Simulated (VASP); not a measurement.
# ZnO in VASP: notebook, part 3 of 3

VASP 6.6.1.

### 6 Single point, PBE+D3(BJ)

This run uses another cell than the first one.

File INCAR:

```
SYSTEM = ZnO
PREC = Accurate
ENCUT = 520
EDIFF = 1E-6
ISMEAR = 0
SIGMA = 0.02
LREAL = .FALSE.
LASPH = .TRUE.
NELM = 120
ALGO = Normal
ISIF = 2
LWAVE = .FALSE.
LCHARG = .FALSE.
LDIPOL = .TRUE.
IDIPOL = 3
DIPOL = 0.5 0.5 0.500
GGA = PE
IVDW = 12
NBANDS = 16
GGA_COMPAT = .FALSE.
NELMDL = -8
```

File KPOINTS:

```
regular mesh
0
G
  9 9 1
  0 0 0
```

File POSCAR:

```
ZnO
1.0
    3.1500000000      0.0000000000      0.0000000000
   -1.5750000000      2.7279800219      0.0000000000
    0.0000000000      0.0000000000     28.0000000000
Zn O
1 1
Direct
    0.3333333333      0.6666666667      0.5076607143
    0.6666666667      0.3333333333      0.4923392857
```

Potentials or basis: VASP PAW PBE potentials, release 64 (Zn, O).

On the command line:

```sh
> cat potpaw_PBE.64/Zn/POTCAR potpaw_PBE.64/O/POTCAR > POTCAR
> mpirun -np 1 vasp_std > vasp.out
```

OUTCAR:

```text
SYSTEM = ZnO
   PREC = Accurate
   ENCUT = 520
   EDIFF = 1E-6
   ISMEAR = 0
   LREAL = .FALSE.
   LASPH = .TRUE.
   NELM = 120
   ISIF = 2
   GGA = PE
   IVDW = 12
   NELMDL = -8
 IVDW          = 12

 ion  position               nearest neighbor table
   1  0.333  0.667  0.508-   2 1.87   2 1.87   2 1.87
   2  0.667  0.333  0.492-   1 1.87   1 1.87   1 1.87

  LATTYP: Found a hexagonal cell.
 ALAT       =     3.1500000000
 C/A-ratio  =     8.8888888889

  Lattice vectors:

 A1 = (   3.1500000000,   0.0000000000,   0.0000000000)
 A2 = (  -1.5750000000,   2.7279800219,   0.0000000000)
 A3 = (   0.0000000000,   0.0000000000,  28.0000000000)

Analysis of symmetry for initial positions (statically):
=====================================================================
 Subroutine PRICEL returns:
 Original cell was already a primitive cell.

 Routine SETGRP: Setting up the symmetry group for a
 hexagonal supercell.

 Subroutine GETGRP returns: Found  6 space group operations
 (whereof  6 operations were pure point group operations)
 out of a pool of 24 trial point group operations.

The static configuration has the point symmetry C_3v.

Analysis of symmetry for dynamics (positions and initial velocities):
=====================================================================
 Subroutine PRICEL returns:
 Original cell was already a primitive cell.

 Routine SETGRP: Setting up the symmetry group for a
 hexagonal supercell.

 Subroutine GETGRP returns: Found  6 space group operations
 (whereof  6 operations were pure point group operations)
 out of a pool of 24 trial point group operations.

The dynamic configuration has the point symmetry C_3v.

 Subroutine INISYM returns: Found  6 space group operations
 (whereof  6 operations are pure point group operations),
 and found     1 'primitive' translations

----------------------------------------------------------------------------------------
[... 105 lines left out ...]
   GGA     = PE    functional components
   LHFCALC =     F    Hartree Fock is set to
   AEXX    =    0.0000 exact exchange contribution
   IVDW    =    12    specifies the selected vdW correction
   LEPSILON=     F    determine dielectric tensor
   LRPA    =     F    only Hartree local field effects (RPA)
 non-spin polarized calculation
 Gauss-broadening in eV      SIGMA  =   0.02
  energy-cutoff  :      520.00
  volume of cell :      240.61
 maximum number of plane-waves:      6508
 NGX is ok and might be reduce to    24
   NGX = 11   NGY = 11   NGZ =105

 dipolmoment           0.000000      0.000000      0.000000 electrons x Angstroem

 number of electron      17.9999984 magnetization

 dipolmoment           0.000000      0.000000     -0.124667 electrons x Angstroem

 Free energy of the ion-electron system (eV)
  ---------------------------------------------------
  ext. energy  EPLUGINS =         0.00000000
  ---------------------------------------------------
  free energy    TOTEN  =        -8.13947672 eV

  energy without entropy =       -8.13947672  energy(sigma->0) =       -8.13947672

 E-fermi :  -4.3306     XC(G=0):  -1.5382

 val. band max:       -4.4875013415   @ k =   0.0000   0.0000   0.0000
 cond. band min:      -3.1982998656   @ k =   0.0000   0.0000   0.0000
 fundamental gap:      1.2892014759
 Fermi energy:        -4.3306499144

 k-point     1 :       0.0000    0.0000    0.0000
  band No.  band energies     occupation
      1     -22.4125      2.00000
      2     -10.8774      2.00000
      3     -10.8774      2.00000
      4      -9.8293      2.00000
      5      -9.4475      2.00000
      6      -9.4475      2.00000
[... 205 lines left out ...]
      3     -10.1615      2.00000
      4      -9.9467      2.00000
      5      -9.4465      2.00000
      6      -8.7704      2.00000
[... 8 lines left out ...]
     15       6.0245      0.00000
     16       6.1773      0.00000

------------------------ aborting loop because EDIFF is reached ----------------------------------------

 vacuum level on the upper side and lower side of the slab       (xc-potential included)        -1.294         1.281

 Edisp (eV)   -0.17553

 E8    (eV) :    -0.0703

  FORCE on cell =-STRESS in cart. coord.  units (eV):
  Direction    XX          YY          ZZ          XY          YZ          ZX
  --------------------------------------------------------------------------------------
  -------------------------------------------------------------------------------------
  Total       2.22442     2.22442    -0.43875    -0.00000     0.00000     0.00000
  in kB      14.81212    14.81212    -2.92161    -0.00000     0.00000     0.00000
  external pressure =        8.90 kB  Pullay stress =        0.00 kB

 VOLUME and BASIS-vectors are now :
 -----------------------------------------------------------------------------
  energy-cutoff  :      520.00
  volume of cell :      240.61
      direct lattice vectors                 reciprocal lattice vectors
     3.150000000  0.000000000  0.000000000     0.317460317  0.183285800  0.000000000
    -1.575000000  2.727980022  0.000000000     0.000000000  0.366571599  0.000000000
     0.000000000  0.000000000 28.000000000     0.000000000  0.000000000  0.035714286

 POSITION                                       TOTAL-FORCE (eV/Angst)
 -----------------------------------------------------------------------------------
     -0.00000      1.81865     14.21450        -0.000000      0.000000     -0.982584
      1.57500      0.90933     13.78550         0.000000     -0.000000      0.982584
 -----------------------------------------------------------------------------------
    total drift:                                0.000000     -0.000000     -0.002986

  FREE ENERGIE OF THE ION-ELECTRON SYSTEM (eV)
  ---------------------------------------------------
  free  energy   TOTEN  =        -8.3150025892 eV

  energy  without entropy=       -8.3150025892  energy(sigma->0) =       -8.31500259

 vacuum level on the upper side and lower side of the slab        -0.685         1.941
```

stdout:

```text
POSCAR found type information on POSCAR ZnO
 POSCAR found :  2 types and       2 ions
 scaLAPACK will be used
 LDA part: xc-table for (Slater+PW92), standard interpolation
 POSCAR, INCAR and KPOINTS ok, starting setup
 FFT: planning ... GRIDC
 FFT: planning ... GRID_SOFT
 FFT: planning ... GRID
 WAVECAR not read
 entering main loop
```

It took 52 s on 1 thread of Intel Xeon 8481C, shared host; peak memory 0.36 GiB.

Results:

```
Free energy                : -8.3150 eV
Largest force              : 0.983 eV/Å
Band gap on the k mesh     : 1.29 eV
Dispersion energy per atom : -0.088 eV
```

Forces on the atoms (eV/Å):
```
Zn   0.000  0.000 -0.983
O    0.000  0.000  0.983
```

Levels at points of the mesh, in eV from the valence-band top:
| k point | band 7 | band 8 | band 9 | band 10 | band 11 | band 12 |
| --- | --- | --- | --- | --- | --- | --- |
| (0.00, 0.00, 0.00) | -3.08 | 0.00 | 0.00 | 1.29 | 3.70 | 4.16 |

### 7 Summary

```tsv
cell	gap on the mesh (eV)	largest force (eV/Å)
a = 3.108, b = 3.108, c = 28.000 Å, angles 90.0, 90.0, 120.0°, 2 atoms, atomic positions A	1.02	1.38
a = 3.403, b = 3.403, c = 28.000 Å, angles 90.0, 90.0, 120.0°, 2 atoms, atomic positions B	0.58	3.92
a = 3.403, b = 3.403, c = 28.000 Å, angles 90.0, 90.0, 120.0°, 2 atoms, atomic positions A	1.35	2.22
a = 3.361, b = 3.361, c = 28.000 Å, angles 90.0, 90.0, 120.0°, 2 atoms, atomic positions A	1.34	2.17
a = 3.150, b = 3.150, c = 28.000 Å, angles 90.0, 90.0, 120.0°, 2 atoms, atomic positions C	1.29	0.98
```

Alike in all rows: task single point; level PBE+D3(BJ); potentials or basis VASP PAW PBE potentials, release 64 (Zn, O); no spin polarisation; k mesh 9 × 9 × 1; cutoff (eV) 520; smearing gaussian 0.02 eV.

Caveats: semilocal functionals underestimate gaps, and a narrow one can read as zero (at least some runs).

Absolute energies hang on the potentials; compare differences alone.
